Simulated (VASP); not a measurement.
The system is Ge4Sb2O.

```
CELL_PARAMETERS angstrom
-3.13087 3.13087 4.07264
3.13087 -3.13087 4.07264
3.13087 3.13087 -4.07264
ATOMIC_POSITIONS crystal
Ge 0.19981 0.19981 0.39961
Ge 0.80019 0.80019 0.60039
Ge 0.19981 0.80019 0.00000
Ge 0.80019 0.19981 0.00000
Sb 0.25000 0.75000 0.50000
Sb 0.75000 0.25000 0.50000
O 0.00000 0.00000 0.00000
```

The cell was built from a structure type or drawn by symmetry, and may not be a known phase.

| Property | Result |
| --- | --- |
| Program | VASP 6.6.1 |
| Task | relaxation of cell and atoms |
| Functional | PBE |
| Potentials or basis | VASP PAW PBE potentials, release 64 (Ge_d, Sb, O) |
| Cutoff | 600 eV |
| k mesh | 4 × 4 × 4 |
| Occupations | gaussian, width 0.1 eV |
| Spin | no spin polarisation |

At the start: pressure 18.5 GPa; volume 22.81 Å³/atom.

Task: How do energy, volume and symmetry change on relaxing?

Result: Over 15 steps the energy falls by 595.8 meV/atom and the volume is 22.86 Å³/atom (+0.2 %); space group I4/mmm (No. 139, to 0.1 Å) before and after.

Step by step:
| step | energy change (eV) | largest force (eV/Å) | pressure (GPa) | volume (Å³) |
| --- | --- | --- | --- | --- |
| 1 | 0.0000 | 7.7006 | 18.53 | 159.69 |
| 2 | -0.7524 | 1.3753 | -9.71 | 227.27 |
| 3 | -3.6816 | 0.1410 | -3.60 | 187.46 |
| 4 | -3.7162 | 0.3642 | -2.85 | 185.40 |
| 5 | -3.7269 | 0.6215 | -2.02 | 183.27 |
| 6 | -3.8644 | 0.6150 | -1.02 | 176.16 |
| 7 | -3.9672 | 0.6809 | 3.27 | 156.66 |
| 8 | -3.9879 | 0.6724 | 1.72 | 162.34 |
| 9 | -4.0764 | 0.2786 | 0.62 | 161.97 |
| 10 | -4.1077 | 0.1087 | -0.48 | 161.53 |
| 11 | -4.1468 | 0.0977 | -0.15 | 159.85 |
| 12 | -4.1622 | 0.0993 | 0.38 | 157.74 |
| 13 | -4.1680 | 0.0869 | 0.04 | 159.17 |
| 14 | -4.1695 | 0.0739 | -0.29 | 160.46 |
| 15 | -4.1705 | 0.0281 | 0.08 | 160.00 |

Final structure:
```
Ge Sb O
1.0
    -3.10849    3.10849    4.13960
     3.10849   -3.10849    4.13960
     3.10849    3.10849   -4.13960
Ge Sb O
4 2 1
Direct
  0.24151 0.24151 0.48302
  0.75849 0.75849 0.51698
  0.24151 0.75849 0.00000
  0.75849 0.24151 0.00000
  0.25000 0.75000 0.50000
  0.75000 0.25000 0.50000
  0.00000 0.00000 0.00000
```

The PBE cell relaxation behind this (7 atoms in its input) needed 13 min of wall time on one MPI rank of Intel Xeon 6975P-C (Granite Rapids). The command was `mpirun -np 1 vasp_std > vasp.out`. The host was shared, so the time is rough.
